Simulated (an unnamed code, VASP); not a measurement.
## LiNb: VASP beside the unnamed code

```
Li Nb
1.0
     2.81654    0.00000    0.00000
     0.00000    2.81654    0.00000
     0.00000    0.00000    3.69168
Li Nb
1 1
Cartesian
  1.4083 1.4083 1.8458
  0.0000 0.0000 0.0000
```

Alike in both runs: task relaxation of cell and atoms; functional PBE; k mesh 6 × 6 × 6; occupations gaussian, width 0.1 eV; no spin polarisation.

```csv
,VASP,unnamed code
version,VASP 6.6.1,unnamed code
potentials or method,"VASP PAW PBE potentials, release 64 (Li_sv, Nb_sv), cutoff 600 eV","scalar-relativistic, plane waves, PAW"
valence electrons in the cell,16,16
```

```tsv
	VASP	unnamed code	unnamed code less VASP
gap on the k mesh at the Fermi level, each at its own relaxed structure (eV)	none	none	-
relaxed volume (Å³/atom)	17.00	17.72	+0.723
relaxed cell length with the largest relative difference (Å)	4.812	5.079	+0.2674
```

A gap of «none» marks a metal or a gap that the smearing closes. One of these differences is far larger than is usual between the two programs; its cause wasn't traced.

The k mesh is coarse, so the values compare programs but aren't converged. Noted on VASP's run: the cutoff is short for stress, so the pressure is rough; the volume moved by over 15 %.

How long it took:

|  | VASP | unnamed code |
| --- | --- | --- |
| wall time | not given | 26 s |
| run on | 1 core | 1 thread |
| processor | AMD EPYC 9R45 (Zen 5) | Intel Xeon Platinum 8259CL (Skylake/Cascade Lake) |
| launch command | `mpirun -np 1 vasp_std > vasp.out` | `dft run input.yaml --threads 1 --pin off --max-ram 2560MiB --backend cpu --events-out ev --progress --plain --runs-dir out` |

Each time is that of a single run on a host shared with other jobs, which can slow it. The unnamed code's time covers its whole relaxation, of 13 steps. The unnamed code was a development build.
